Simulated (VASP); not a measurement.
Wanted: the native input for a VASP 6.6.1 run.

```yaml
Task: single point
Functional: PBE
Potentials_or_basis: VASP PAW PBE potentials, release 64 (Nb_sv, Si, O)
Cutoff: 600 eV
k_mesh: 5 × 5 × 2
Occupations: gaussian, width 0.2 eV
Spin: no spin polarisation
Dipole_correction: no
Further_INCAR_settings: ALGO = Normal; EDIFF = 1e-06; NBANDS = 36
```

The structure of Nb3Si2O lies in POSCAR:

```
Nb3Si2O
1.0
    3.3728103345      0.0000000000      0.0000000000
    0.0000000000      3.3728103345      0.0000000000
    0.0000000000      0.0000000000      8.1555360085
Nb Si O
3 2 1
Direct
    0.0000000000      0.0000000000      0.6258062035
    0.0000000000      0.0000000000      0.2942642079
    0.5000000000      0.5000000000      0.8379068341
    0.0000000000      0.0000000000      0.9620242033
    0.5000000000      0.5000000000      0.4999028123
    0.5000000000      0.5000000000      0.2800977089
```

The cell was generated, and may not be a known phase.

These files were run (other wordings do the same):

INCAR

```
SYSTEM = Nb3Si2O
PREC     = Accurate       ! precision mode
ENCUT    = 600            ! plane-wave cutoff, eV
EDIFF    = 1E-6           ! SCF threshold, eV
ISMEAR   = 0              ! smearing method
SIGMA    = 0.2            ! smearing width, eV
LREAL    = .FALSE.        ! projectors in reciprocal space
LASPH    = .TRUE.         ! aspherical terms in the spheres
NELM     = 120            ! most SCF steps
ALGO     = Normal         ! electronic algorithm
ISIF     = 2              ! what is computed and relaxed
LWAVE    = .FALSE.        ! write WAVECAR
LCHARG   = .FALSE.        ! write CHGCAR
GGA      = PE             ! functional
NBANDS   = 36             ! bands
GGA_COMPAT= .FALSE.
```

KPOINTS

```
regular mesh
0
G
  5 5 2
  0 0 0
```

Potentials or basis: VASP PAW PBE potentials, release 64 (Nb_sv, Si, O).

Run with:

```console
$ cat potpaw_PBE.64/Nb_sv/POTCAR potpaw_PBE.64/Si/POTCAR potpaw_PBE.64/O/POTCAR > POTCAR
$ mpirun -np 1 vasp_std > vasp.out
```

Results of the run:

| Quantity | Value |
| --- | --- |
| Pressure | 0.4 GPa |
| Largest force | 0.057 eV/Å |
| Band gap on the k mesh | zero (an odd number of electrons rules out a gap without spin polarisation) |

Caveat: the k points lie up to 0.39 Å⁻¹ apart, too coarse for converged energies and pressures of a metal; an odd number of electrons without spin polarisation forces a metal; a magnetic or distorted state may lie lower.

Run time: 100 s on 1 thread of Intel Xeon 8481C, with other jobs on the host, peak memory 0.23 GiB.
